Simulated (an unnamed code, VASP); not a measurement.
## Two plane-wave programs on TlGa

```xyz
2
Lattice="3.2882 0.0000 0.0000 -1.6441 2.8476 0.0000 0.0000 0.0000 5.4768" Properties=species:S:1:pos:R:3 pbc="T T T"
Tl    0.0000    1.8984    2.7384
Ga    0.0000    0.0000    0.0000
```

Change from the starting cell: species swapped into the YEr type (P-6m2, No. 187).

Alike in both runs: functional PBE; k mesh 6 × 6 × 4; occupations gaussian, width 0.1 eV; no spin polarisation.

The unnamed code relaxed the structure, and its values are those at the end. VASP's run is a single point on that final structure, the one shown.

|  | VASP | unnamed code |
| --- | --- | --- |
| version | VASP 6.6.1 | unnamed code |
| potentials or method | VASP PAW PBE potentials, release 64 (Tl_d, Ga_d) | scalar-relativistic, plane waves, PAW |
| plane-wave cutoff (eV) | 520 | 420 |
| valence electrons in the cell | 26 | 26 |

|  | VASP | unnamed code | unnamed code less VASP |
| --- | --- | --- | --- |
| gap on the k mesh at the Fermi level (eV) | none | none | - |
| pressure (GPa) | 0.1 | 0.2 | +0.02 |

A gap of «none» marks a metal or a gap that the smearing closes.

The k mesh is coarse, so the values compare programs but aren't converged. Neither program's run includes spin-orbit coupling.

How long it took:

- unnamed code: 7.7 s of wall time on 1 thread of an Intel Xeon Platinum 8488C (Sapphire Rapids), started by `dft run input.yaml --threads 1 --pin off --max-ram 2560MiB --backend cpu --events-out ev --progress --plain --runs-dir out`.

Each run was timed once on a host shared with other jobs, which can slow it. The unnamed code's time covers its whole relaxation, of 5 steps. The unnamed code was a development build.
